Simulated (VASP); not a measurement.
Wanted: the native input for a VASP 6.6.1 run.

| Item | Value |
| --- | --- |
| Task | single point |
| Functional | PBEsol |
| Potentials or basis | VASP PAW PBE potentials, release 64 (Ag, Pd, F) |
| Cutoff | 520 eV |
| k mesh | 6 × 6 × 6 |
| Occupations | fermi-dirac, width 0.03 eV |
| Spin | no spin polarisation |
| Dipole correction | no |
| Further INCAR settings | ALGO = Normal; EDIFF = 1e-07; NBANDS = 29 |

The structure of AgPdF3 lies in POSCAR:

```
AgPdF3
1.0
    4.1592851748      0.0000000000      0.0000000000
    0.0000000000      4.1592851748      0.0000000000
    0.0000000000      0.0000000000      4.1592851748
Ag Pd F
1 1 3
Direct
    0.0000000000      0.0000000000      0.0000000000
    0.5000000000      0.5000000000      0.5000000000
    0.0000000000      0.5000000000      0.5000000000
    0.5000000000      0.0000000000      0.5000000000
    0.5000000000      0.5000000000      0.0000000000
```

These files were run (other wordings do the same):

INCAR

```
SYSTEM = AgPdF3
PREC = Accurate
ENCUT = 520
EDIFF = 1E-7
ISMEAR = -1
SIGMA = 0.03
LREAL = .False.
LASPH = .True.
NELM = 100
ALGO = Normal
ISIF = 2
LWAVE = .False.
LCHARG = .True.
GGA = PS
LELF = .True.
LVHAR = .True.
NBANDS = 29
```

KPOINTS

```
regular mesh
0
Gamma
  6 6 6
  0 0 0
```

Potentials or basis: VASP PAW PBE potentials, release 64 (Ag, Pd, F).

Launch:

```bash
$ cat potpaw_PBE.64/Ag/POTCAR potpaw_PBE.64/Pd/POTCAR potpaw_PBE.64/F/POTCAR > POTCAR
$ mpirun -np 1 vasp_std > vasp.out
```

Results of the run:

```
Pressure               : -0.2 GPa
Band gap on the k mesh : zero (bands 21 and 22 overlap by 3.24 eV)
```

Caveat: the PAW data sets were made with another functional, which shifts forces and pressure a little.

Run time: 30 s on 1 thread of Intel(R) Xeon(R) Processor (Emerald Rapids) (shared host), peak memory 0.2 GiB.
